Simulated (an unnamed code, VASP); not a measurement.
## One calculation of ZrNbSe3, two programs

```
Zr Nb Se
1.0
     6.14710    0.00000    0.00000
    -3.07355    5.32355    0.00000
     0.00000    0.00000    7.50965
Zr Nb Se
1 1 3
Cartesian
  0.0000 0.0000 0.0000
  0.0000 0.0000 3.7548
  3.0736 0.0000 0.0000
  -1.5368 2.6618 0.0000
  1.5368 2.6618 0.0000
```

Alike in both runs: task relaxation of cell and atoms; functional PBE; k mesh 3 × 3 × 2; occupations gaussian, width 0.1 eV; collinear spin.

|  | VASP | unnamed code |
| --- | --- | --- |
| version | VASP 6.6.1 | unnamed code |
| potentials or method | VASP PAW PBE potentials, release 64 (Zr_sv, Nb_sv, Se) | scalar-relativistic, plane waves, PAW |
| plane-wave cutoff (eV) | 600 | 420 |
| valence electrons in the cell | 43 | 73 |

|  | VASP | unnamed code | unnamed code less VASP |
| --- | --- | --- | --- |
| gap on the k mesh at the Fermi level, each at its own relaxed structure (eV) | none | none | - |
| net moment per atom (μB) | 0.85 | 0.85 | 0.000 |
| size of the moment on the site where the two differ most (μB) | 2.47 | 2.42 | -0.050 |
| relaxed volume (Å³/atom) | 31.85 | 31.91 | +0.055 |
| relaxed length of the cell vector where the two differ most in proportion (Å) | 5.650 | 5.667 | +0.0165 |

Site moments also hang on the region over which each program counts them. A gap of «none» marks a metal or a gap that the smearing closes. VASP's potentials hold 43 valence electrons a cell and the unnamed code's 73, so a difference there can come from the potentials and not from the codes. The unnamed code's warnings: no starting moments.

The k mesh is coarse, so the values compare programs but aren't converged. Noted on VASP's run: the volume moved by over 15 %.

Cost of the runs:

- unnamed code: 113 s of wall time on 1 thread of an Arm Neoverse V2, started by `dft run input.yaml --threads 1 --pin off --max-ram 2560MiB --backend cpu --events-out ev --progress --plain --runs-dir out`.

Each run was timed once on a shared host, so it is rough. The unnamed code's time covers its whole relaxation, of 9 steps. The unnamed code was a development build.
